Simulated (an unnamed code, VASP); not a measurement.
**BAs in VASP and in the unnamed code**

File POSCAR:

```
BAs
1.0
    0.0000000000      2.4875423082      2.4875423082
    2.4875423082      0.0000000000      2.4875423082
    2.4875423082      2.4875423082      0.0000000000
B As
1 1
Direct
    0.0000000000      0.0000000000      0.0000000000
    0.2500000000      0.2500000000      0.2500000000
```

File INCAR.step1:

```
PREC = Accurate
ENCUT = 620
ISMEAR = -1
SIGMA = 0.02
LREAL = False
LASPH = True
NELM = 200
MAGMOM = 0 0 0 0 0 0
LSORBIT = True
GGA_COMPAT = False
NBANDS = 30
GGA = PE
ALGO = Normal
EDIFF = 1E-5
LWAVE = True
LCHARG = False
```

Contents of INCAR.step2:

```
PREC = Accurate
ENCUT = 620
EDIFF = 1E-6
ISMEAR = -1
SIGMA = 0.02
LREAL = False
LASPH = True
NELM = 200
ALGO = Normal
ISIF = 2
LWAVE = False
LCHARG = False
MAGMOM = 0 0 0 0 0 0
LORBIT = 11
LSORBIT = True
GGA_COMPAT = False
LORBMOM = True
METAGGA = R2SCAN
LMIXTAU = True
NBANDS = 30
ISTART = 1
```

The input KPOINTS:

```
Automatic mesh
0
Gamma
  10 10 10
```

Input for the unnamed code:

```yaml
crystal:
  lattice:
    - [0.0, 2.4875423082, 2.4875423082]
    - [2.4875423082, 0.0, 2.4875423082]
    - [2.4875423082, 2.4875423082, 0.0]
  atoms:
    - { symbol: B, position: [0.0, 0.0, 0.0] }
    - { symbol: As, position: [0.25, 0.25, 0.25] }
kpoints:
  mp_grid: { grid: [10, 10, 10] }
  band_path:
    path:
      - [0.0, 0.0, 0.0]
      - [-0.5, -0.5, 0.0]
      - [-0.375, -0.375, 0.25]
      - [-0.375, 0.0, 0.375]
      - [0.0, 0.0, 0.5]
      - [-0.5, -0.25, 0.25]
      - [0.0, 0.393229, 0.393229]
    npoints: 1
hamiltonian:
  xc: r2scan
scf:
  occupations: { method: fermi_dirac, width: 0.02 }
  n_extra_bands: 8
magnetization:
  noncollinear: true
  spin_orbit: true
output:
  forces: true
  stress: true
  eigenvalues: true
  write_density: true
  write_potential: true
  elf: true
  volumetric_format: npy
```

Change from the starting cell: hydrostatic strain +4.0%.

Alike in both runs: task single point; functional r2SCAN; k mesh 10 × 10 × 10; occupations fermi-dirac, width 0.02 eV; non-collinear spin, spin-orbit coupling.

```csv
,VASP,unnamed code
version,VASP 6.6.1,unnamed code
potentials or method,"VASP PAW PBE potentials, release 64 (B, As_d)","plane waves, PAW"
plane-wave cutoff (eV),620,500
valence electrons in the cell,18,18
```

The unnamed code gave:

```
pressure (GPa) : -13.0
```

Question: What did VASP give for the same quantities?

Answer: Pressure (GPa): -12.9.

VASP's potentials were made for PBE, not for r2SCAN. With one functional, cell and mesh, what is left measures potentials, basis and numerics.

Cost of the runs:

|  | VASP | unnamed code |
| --- | --- | --- |
| wall time | not given | 51 s |
| run on | 1 core | 2 threads |
| processor | Intel Xeon Platinum 8259CL (Skylake/Cascade Lake) | AMD EPYC 7R13 (Zen 3) |
| GPUs | none | 1 NVIDIA H100 GPU |
| launch command | `mpirun -np 1 vasp_ncl > vasp.out` | not recorded |

Each run was timed once on a host shared with other jobs, which can slow it. A run may also have computed things that aren't shown. The unnamed code was a development build.
